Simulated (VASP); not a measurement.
Crystal: GaN.

```
Ga N
1.0
     3.18000    0.00000    0.00000
    -1.59000    2.75396    0.00000
     0.00000    0.00000    5.16600
Ga N
2 2
Direct
  0.33333 0.66667 0.00000
  0.66667 0.33333 0.50000
  0.33333 0.66667 0.37500
  0.66667 0.33333 0.87500
```

```yaml
Program: VASP 6.6.1
Task: relaxation of cell and atoms
Functional: PBE
Potentials_or_basis: VASP PAW PBE potentials, release 64 (Ga_d, N)
Cutoff: 600 eV
k_mesh: 9 × 9 × 5
Occupations: gaussian, width 0.01 eV
Spin: no spin polarisation
```

At the start: pressure 7.2 GPa; volume 11.31 Å³/atom.

**Question.** Where does the relaxation end?

**Answer.** Over 5 steps the energy falls by 10.1 meV/atom and the volume is 11.75 Å³/atom (+3.9 %); space group P6_3mc (No. 186, to 0.1 Å) before and after.

Step by step:
```tsv
step	energy change (eV)	largest force (eV/Å)	pressure (GPa)	volume (Å³)
1	0.0000	0.1347	7.18	45.24
2	-0.0116	0.0620	-5.19	48.64
3	-0.0402	0.0111	-0.01	47.03
4	-0.0402	0.0131	0.13	46.99
5	-0.0402	0.0076	0.12	46.99
```

Final structure:
```
Ga N
1.0
     3.21697    0.00000    0.00000
    -1.60849    2.78598    0.00000
     0.00000    0.00000    5.24322
Ga N
2 2
Direct
  0.33333 0.66667 0.99924
  0.66667 0.33333 0.49924
  0.33333 0.66667 0.37576
  0.66667 0.33333 0.87576
```

The PBE cell relaxation behind this (4 atoms in its input) took 2.2 min of wall time on one MPI rank of Intel Xeon 8481C. The command was `mpirun -np 1 vasp_std > vasp.out`. The host was shared with other jobs.
